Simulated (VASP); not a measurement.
# K2CrHF6 (Fm-3m) in VASP: single point with r2SCAN

Aim: the single point of K2CrHF6 with r2SCAN.

All numbers are computed with VASP 6.6.1; they aren't measurements. Logs are shortened: lines on timing, memory, paths and dates and some standing lists are left out, and cuts for length are marked.

### 1 The cell of the first run

Symmetry: Fm-3m, No. 225, cubic system. The conventional cell has a = 8.032 Å, b = 8.032 Å, c = 8.032 Å, α = 90.00°, β = 90.00°, γ = 90.00°. Cr (site symmetry m-3m) has 6 F at 1.84 Å within 2.4 Å. Within 2.4 Å of F (site symmetry 4mm) lie 1 Cr at 1.84 Å and 1 H at 2.17 Å. K (site symmetry -43m) has 12 F at 2.84 Å and 4 Cr at 3.48 Å and 4 H at 3.48 Å within 3.7 Å. H (site symmetry m-3m) has 6 F at 2.17 Å within 2.9 Å.

### 2 Single point, r2SCAN

POSCAR reads:

```
K2CrHF6
1.0
    0.0000000000      4.0161068700      4.0161068700
    4.0161068700      0.0000000000      4.0161068700
    4.0161068700      4.0161068700      0.0000000000
Cr F K H
1 6 2 1
Direct
    0.0000000000      0.0000000000      0.0000000000
    0.7707000000      0.2293000000      0.2293000000
    0.2293000000      0.7707000000      0.2293000000
    0.2293000000      0.7707000000      0.7707000000
    0.7707000000      0.2293000000      0.7707000000
    0.2293000000      0.2293000000      0.7707000000
    0.7707000000      0.7707000000      0.2293000000
    0.2500000000      0.2500000000      0.2500000000
    0.7500000000      0.7500000000      0.7500000000
    0.5000000000      0.5000000000      0.5000000000
```

INCAR.step1 reads:

```
ALGO = Normal
EDIFF = 1E-4
ENCUT = 520
GGA = PE
ISMEAR = -1
LASPH = T
LCHARG = F
LREAL = F
LWAVE = T
NBANDS = 48
NELM = 100
PREC = Accurate
SIGMA = 0.1
```

INCAR.step2 reads:

```
ALGO = Normal
EDIFF = 1E-7
ENCUT = 520
ISIF = 2
ISMEAR = -1
ISTART = 1
LASPH = T
LCHARG = T
LELF = T
LMIXTAU = T
LREAL = F
LVHAR = T
LWAVE = F
METAGGA = R2SCAN
NBANDS = 48
NELM = 100
PREC = Accurate
SIGMA = 0.1
```

KPOINTS reads:

```
k-points
0
Gamma
  7 7 7
```

Potentials or basis: VASP PAW PBE potentials, release 64 (Cr_pv, F, K_sv, H).

On the command line:

```
cat potpaw_PBE.64/Cr_pv/POTCAR potpaw_PBE.64/F/POTCAR potpaw_PBE.64/K_sv/POTCAR potpaw_PBE.64/H/POTCAR > POTCAR
cp INCAR.step1 INCAR
mpirun -np 1 vasp_std > vasp.out
cp INCAR.step2 INCAR
mpirun -np 1 vasp_std > vasp.out
```

OUTCAR:

```text
EDIFF = 1E-7
   ENCUT = 520
   ISIF = 2
   ISMEAR = -1
   ISTART = 1
   LASPH = T
   LREAL = F
   METAGGA = R2SCAN
   NELM = 100
   PREC = Accurate

 ion  position               nearest neighbor table
   1  0.000  0.000  0.000-   2 1.84   3 1.84   4 1.84   5 1.84   6 1.84   7 1.84   9 3.48   9 3.48
                             9 3.48   8 3.48   9 3.48   8 3.48   8 3.48   8 3.48
   2  0.771  0.229  0.229-   1 1.84   9 2.84   9 2.84   8 2.84   8 2.84
   3  0.229  0.771  0.229-   1 1.84   9 2.84   9 2.84   8 2.84   8 2.84
   4  0.229  0.771  0.771-   1 1.84   9 2.84   9 2.84   8 2.84   8 2.84
   5  0.771  0.229  0.771-   1 1.84   9 2.84   9 2.84   8 2.84   8 2.84
   6  0.229  0.229  0.771-   1 1.84   9 2.84   9 2.84   8 2.84   8 2.84
   7  0.771  0.771  0.229-   1 1.84   9 2.84   9 2.84   8 2.84   8 2.84
   8  0.250  0.250  0.250-   2 2.84   5 2.84   7 2.84   3 2.84   4 2.84   7 2.84   4 2.84   5 2.84
                             6 2.84   2 2.84   3 2.84   6 2.84   1 3.48   1 3.48   1 3.48   1 3.48
   9  0.750  0.750  0.750-   4 2.84   5 2.84   7 2.84   2 2.84   3 2.84   7 2.84   2 2.84   5 2.84
                             6 2.84   3 2.84   4 2.84   6 2.84   1 3.48   1 3.48   1 3.48   1 3.48
  10  0.500  0.500  0.500-

  LATTYP: Found a face centered cubic cell.
 ALAT       =     8.0322137400

  Lattice vectors:

 A1 = (   0.0000000000,   4.0161068700,   4.0161068700)
 A2 = (   4.0161068700,   0.0000000000,   4.0161068700)
 A3 = (   4.0161068700,   4.0161068700,   0.0000000000)

Analysis of symmetry for initial positions (statically):
=====================================================================
 Subroutine PRICEL returns:
 Original cell was already a primitive cell.

 Routine SETGRP: Setting up the symmetry group for a
 face centered cubic supercell.

 Subroutine GETGRP returns: Found 48 space group operations
 (whereof 48 operations were pure point group operations)
 out of a pool of 48 trial point group operations.

The static configuration has the point symmetry O_h .

Analysis of symmetry for dynamics (positions and initial velocities):
=====================================================================
 Subroutine PRICEL returns:
 Original cell was already a primitive cell.

 Routine SETGRP: Setting up the symmetry group for a
 face centered cubic supercell.

 Subroutine GETGRP returns: Found 48 space group operations
 (whereof 48 operations were pure point group operations)
 out of a pool of 48 trial point group operations.

The dynamic configuration has the point symmetry O_h .

 Subroutine INISYM returns: Found 48 space group operations
 (whereof 48 operations are pure point group operations),
 and found     1 'primitive' translations

----------------------------------------------------------------------------------------

                                     Primitive cell

  volume of cell :     129.5525

  direct lattice vectors                    reciprocal lattice vectors
     0.000000000  4.016106870  4.016106870    -0.124498679  0.124498679  0.124498679
     4.016106870  0.000000000  4.016106870     0.124498679 -0.124498679  0.124498679
     4.016106870  4.016106870  0.000000000     0.124498679  0.124498679 -0.124498679

  length of vectors
     5.679632803  5.679632803  5.679632803     0.215638037  0.215638037  0.215638037

  position of ions in fractional coordinates (direct lattice)
     0.000000000  0.000000000  0.000000000
     0.770700000  0.229300000  0.229300000
     0.229300000  0.770700000  0.229300000
     0.229300000  0.770700000  0.770700000
     0.770700000  0.229300000  0.770700000
     0.229300000  0.229300000  0.770700000
     0.770700000  0.770700000  0.229300000
     0.250000000  0.250000000  0.250000000
     0.750000000  0.750000000  0.750000000
     0.500000000  0.500000000  0.500000000

  ion indices of the primitive-cell ions
   primitive index   ion index
                 1           1
                 2           2
                 3           3
                 4           4
                 5           5
                 6           6
                 7           7
                 8           8
                 9           9
                10          10

----------------------------------------------------------------------------------------

 KPOINTS: k-points

Automatic generation of k-mesh.
 Grid dimensions read from file:
 generate k-points for:    7    7    7

 Generating k-lattice:

  Cartesian coordinates                     Fractional coordinates (reciprocal lattice)
    -0.017785526  0.017785526  0.017785526     0.142857143  0.000000000  0.000000000
     0.017785526 -0.017785526  0.017785526     0.000000000  0.142857143  0.000000000
     0.017785526  0.017785526 -0.017785526     0.000000000  0.000000000  0.142857143

  Length of vectors
     0.030805434  0.030805434  0.030805434

  Shift w.r.t. Gamma in fractional coordinates (k-lattice)
     0.000000000  0.000000000  0.000000000

 Subroutine IBZKPT returns following result:
 ===========================================

 Found     20 irreducible k-points:

 Following reciprocal coordinates:
            Coordinates               Weight
  0.000000  0.000000  0.000000      1.000000
  0.142857  0.000000  0.000000      8.000000
  0.285714  0.000000  0.000000      8.000000
  0.428571  0.000000  0.000000      8.000000
  0.142857  0.142857  0.000000      6.000000
  0.285714  0.142857  0.000000     24.000000
[... 12 lines left out ...]
 -0.428571  0.428571  0.142857     24.000000
 -0.285714  0.428571  0.142857     24.000000
   k-points           NKPTS =     20   k-points in BZ     NKDIM =     20   number of bands    NBANDS=     48
   number of dos      NEDOS =    301   number of ions     NIONS =     10
   total plane-waves  NPLWV =  74088
   dimension x,y,z NGX =    42 NGY =   42 NGZ =   42
   dimension x,y,z NGXF=    84 NGYF=   84 NGZF=   84
   ions per type =               1   6   2   1
   NGX,Y,Z   is equivalent  to a cutoff of  12.29, 12.29, 12.29 a.u.
   NGXF,Y,Z  is equivalent  to a cutoff of  24.59, 24.59, 24.59 a.u.
 SYSTEM =  unknown system
   PREC   = accura    normal or accurate (medium, high low for compatibility)
   ISTART =      1    job   : 0-new  1-cont  2-samecut
   ICHARG =      0    charge: 1-file 2-atom 10-const
   ISPIN  =      1    spin polarized calculation?
   LNONCOLLINEAR =      F non collinear calculations
   LSORBIT =      F    spin-orbit coupling
   LASPH  =      T    aspherical Exc in radial PAW
   ENCUT  =  520.0 eV  38.22 Ry    6.18 a.u.  10.56 10.56 10.56*2*pi/ulx,y,z
   NELM   =    100;   NELMIN=  2; NELMDL=  0     # of ELM steps
   EDIFF  = 0.1E-06   stopping-criterion for ELM
   LREAL  =      F    real-space projection
   EDIFFG = 0.1E-05   stopping-criterion for IOM
   NSW    =      0    number of steps for IOM
   IBRION =     -1    ionic relax: 0-MD 1-quasi-New 2-CG
   NFREE  =      0    steps in history (QN), initial steepest desc. (CG)
   ISIF   =      2    stress and relaxation
   ISYM   =      2    0-nonsym 1-usesym 2-fastsym
   POTIM  = 0.5000    time-step for ionic-motion
   TEBEG  =    0.0;   TEEND  =   0.0 temperature during run
   PSTRESS=    0.0 pullay stress
   NELECT =      73.0000    total number of electrons
   NUPDOWN=      -1.0000    fix difference up-down
   EMIN   =  10.00;   EMAX   =-10.00  energy-range for DOS
   EFERMI =   0.00;   METHOD = LEGACY
   ISMEAR =    -1;   SIGMA  =   0.10  broadening in eV -4-tet -1-fermi 0-gaus
   EFERMI_NEDOS =   21; number of points for ismear=-14 and -15
   IALGO  =     38    algorithm
   IMIX   =      4    mixing-type and parameters
     AMIX     =   0.40;   BMIX     =  1.00
     AMIX_MAG =   1.60;   BMIX_MAG =  1.00
  volume/ion in A,a.u.               =      12.96        87.43
  Fermi-wavevector in a.u.,A,eV,Ry     =   1.352178  2.555246 24.876692  1.828385
  Thomas-Fermi vector in A             =   2.479538
   LORBIT       =      0    0 simple, 1 ext, 2 COOP (PROOUT), +10 PAW based schemes
   METAGGA = R2SCAN    functional components
   LHFCALC =     F    Hartree Fock is set to
   AEXX    =    0.0000 exact exchange contribution
   IVDW    =     0    specifies the selected vdW correction
   LEPSILON=     F    determine dielectric tensor
   LRPA    =     F    only Hartree local field effects (RPA)
 non-spin polarized calculation
  energy-cutoff  :      520.00
  volume of cell :      129.55
 maximum number of plane-waves:      3518
 NGX is ok and might be reduce to    42
   NGX = 21   NGY = 21   NGZ = 21

 number of electron      73.0000008 magnetization

 Free energy of the ion-electron system (eV)
  ---------------------------------------------------
  ext. energy  EPLUGINS =         0.00000000
  ---------------------------------------------------
  free energy    TOTEN  =       -71.38858335 eV

  energy without entropy =      -70.91346533  energy(sigma->0) =      -71.15102434

 E-fermi :   1.2574     XC(G=0): -10.0317

 val. band max:        1.2546561897   @ k =   0.4286   0.2857   0.1429
 cond. band min:       1.2577800508   @ k =   0.1429   0.0000   0.0000
 fundamental gap:      0.0031238611
 Fermi energy:         1.2574032840

 k-point     1 :       0.0000    0.0000    0.0000
  band No.  band energies     occupation
      1     -44.9343      2.00000
      2     -44.9342      2.00000
      3     -44.9341      2.00000
      4     -29.1684      2.00000
      5     -29.1129      2.00000
      6     -24.3066      2.00000
[... 40 lines left out ...]
     47       9.2481      0.00000
     48       9.2482      0.00000

 k-point     2 :       0.1429    0.0000    0.0000
  band No.  band energies     occupation
      1     -44.9343      2.00000
      2     -44.9342      2.00000
      3     -44.9342      2.00000
      4     -29.1646      2.00000
      5     -29.1147      2.00000
      6     -24.2995      2.00000
[... 910 lines left out ...]
 k-point    20 :      -0.2857    0.4286    0.1429
  band No.  band energies     occupation
      1     -44.9343      2.00000
      2     -44.9343      2.00000
      3     -44.9342      2.00000
      4     -29.1344      2.00000
      5     -29.1323      2.00000
      6     -24.2516      2.00000
[... 40 lines left out ...]
     47      10.1317      0.00000
     48      10.7215      0.00000

------------------------ aborting loop because EDIFF is reached ----------------------------------------

  FORCE on cell =-STRESS in cart. coord.  units (eV):
  Direction    XX          YY          ZZ          XY          YZ          ZX
  --------------------------------------------------------------------------------------
  -------------------------------------------------------------------------------------
  Total        1.0055658      1.0055658      1.0055658     -0.0000000     -0.0000000      0.0000000
  in kB       12.4358447     12.4358447     12.4358447     -0.0000000     -0.0000000      0.0000000
  external PRESSURE =      12.4358447 kB  Pullay stress =       0.0000000 kB

 VOLUME and BASIS-vectors are now :
 -----------------------------------------------------------------------------
  energy-cutoff  :      520.00
  volume of cell :      129.55
      direct lattice vectors                 reciprocal lattice vectors
     0.000000000  4.016106870  4.016106870    -0.124498679  0.124498679  0.124498679
     4.016106870  0.000000000  4.016106870     0.124498679 -0.124498679  0.124498679
     4.016106870  4.016106870  0.000000000     0.124498679  0.124498679 -0.124498679

 POSITION                                       TOTAL-FORCE (eV/Angst)
 -----------------------------------------------------------------------------------
      0.00000      0.00000      0.00000        -0.000000      0.000000      0.000000
      1.84179      4.01611      4.01611         0.406633      0.000000      0.000000
      4.01611      1.84179      4.01611        -0.000000      0.406633      0.000000
      6.19043      4.01611      4.01611        -0.406633      0.000000      0.000000
      4.01611      6.19043      4.01611        -0.000000     -0.406633      0.000000
      4.01611      4.01611      1.84179        -0.000000      0.000000      0.406633
      4.01611      4.01611      6.19043        -0.000000      0.000000     -0.406633
      2.00805      2.00805      2.00805        -0.000000      0.000000      0.000000
      6.02416      6.02416      6.02416        -0.000000      0.000000      0.000000
      4.01611      4.01611      4.01611        -0.000000      0.000000      0.000000
 -----------------------------------------------------------------------------------
    total drift:                                0.000000      0.000000      0.000000

  FREE ENERGIE OF THE ION-ELECTRON SYSTEM (eV)
  ---------------------------------------------------
  free  energy   TOTEN  =       -71.3885833532 eV

  energy  without entropy=      -70.9134653318  energy(sigma->0) =      -71.15102434
```

It took 15 min on 1 thread of Intel Xeon Platinum 8488C (Sapphire Rapids), shared host; peak memory 0.35 GiB.

What came out:

* Free energy: -71.3886 eV
* Pressure: 1.2 GPa
* Largest force: 0.407 eV/Å
* Band gap on the k mesh: zero (an odd number of electrons rules out a gap without spin polarisation)

Forces in eV/Å, atoms in the order of the input:
```
Cr   0.000  0.000  0.000
F    0.407  0.000  0.000
F    0.000  0.407  0.000
F   -0.407  0.000  0.000
F    0.000 -0.407  0.000
F    0.000  0.000  0.407
F    0.000  0.000 -0.407
K    0.000  0.000  0.000
K    0.000  0.000  0.000
H    0.000  0.000  0.000
```

Levels at points of the mesh, in eV from the Fermi level:
| k point | band 32 | band 33 | band 34 | band 35 | band 36 | band 37 | band 38 | band 39 | band 40 | band 41 |
| --- | --- | --- | --- | --- | --- | --- | --- | --- | --- | --- |
| (0.00, 0.00, 0.00) | -4.48 | -4.15 | -4.15 | -4.15 | -0.01 | -0.01 | -0.01 | 0.03 | 1.56 | 2.90 |

Caveat: the PAW data sets were made with another functional, which shifts forces and pressure a little; an odd number of electrons without spin polarisation forces a metal; a magnetic or distorted state may lie lower; the run has no spin polarisation; semilocal functionals often make such compounds metallic where correlation or magnetic order opens a gap, which also shifts bond lengths.
